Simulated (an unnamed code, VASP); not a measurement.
# Two plane-wave programs on Ni

The input INCAR:

```
SYSTEM = Ni
PREC = Accurate ; ENCUT = 520
EDIFF = 1E-6 ; ISMEAR = -1
SIGMA = 0.05 ; LREAL = .FALSE.
LASPH = .TRUE. ; NELM = 150
ALGO = Normal ; ISIF = 2
LWAVE = .FALSE. ; LCHARG = .FALSE.
ISPIN = 2 ; MAGMOM = 0.458
LORBIT = 11 ; LMAXMIX = 4
GGA = CA ; NBANDS = 15
```

The input KPOINTS:

```
Automatic mesh
0
G
  26 26 26
  0 0 0
```

POSCAR

```
Ni
1.0
   -1.3613578883      1.3613578883      1.3613578883
    1.3613578883     -1.3613578883      1.3613578883
    1.3613578883      1.3613578883     -1.3613578883
Ni
1
Direct
    0.0000000000      0.0000000000      0.0000000000
```

Input for the unnamed code:

```yaml
crystal:
  lattice:
    - [-1.3613578883, 1.3613578883, 1.3613578883]
    - [1.3613578883, -1.3613578883, 1.3613578883]
    - [1.3613578883, 1.3613578883, -1.3613578883]
  atoms:
    - { symbol: Ni, position: [0.0, 0.0, 0.0], spin: 0.458 }
hamiltonian:
  xc: lda
  pseudopotentials:
    kind: paw
    paw:
      Ni: "pseudopotentials/Ni.paw"
basis:
  ecutwfc: 420
  fft_grid_basis: typed
kpoints:
  mp_grid: { grid: [26, 26, 26], shift: [0, 0, 0] }
magnetization:
  spin_polarized: true
scf:
  occupations: { method: fermi_dirac, width: 0.05 }
```

Alike in both runs: task single point; functional LDA; k mesh 26 × 26 × 26; occupations fermi-dirac, width 0.05 eV; collinear spin.

|  | VASP | unnamed code |
| --- | --- | --- |
| version | VASP 6.6.1 | unnamed code |
| potentials or method | VASP PAW LDA potentials, release 64 (Ni), cutoff 520 eV | plane waves (420 eV) with PAW, scalar-relativistic |
| valence electrons in the cell | 10 | 18 |

The unnamed code gave:

- net moment per atom (μB): 0.34
- size of the moment on the site where the two differ most (μB): 0.36

Q: What did VASP give for the same quantities?

A: net moment per atom (μB): 0.00; size of the moment on the site where the two differ most (μB): 0.00.

The net moments are unlike, so the other rows may belong to different states. LDA's correlation is that of Perdew and Zunger in VASP and of Perdew and Wang (1992) in the unnamed code. Site moments also hang on the region over which each program counts them. VASP's potentials hold 10 valence electrons a cell and the unnamed code's 18, so a difference there can come from the potentials and not from the codes.

How long it took:

|  | unnamed code | VASP |
| --- | --- | --- |
| wall time | 15 s | not given |
| run on | 2 threads | 1 core |
| processor | AMD EPYC 9R45 (Zen 5) | Intel Xeon 8259CL |
| launch command | not recorded | `mpirun -np 1 vasp_std > vasp.out` |

Each time is that of a single run on a shared host, so it is rough. A time includes anything else that the run computed. The unnamed code was a development build. These times show the scale of the cost.
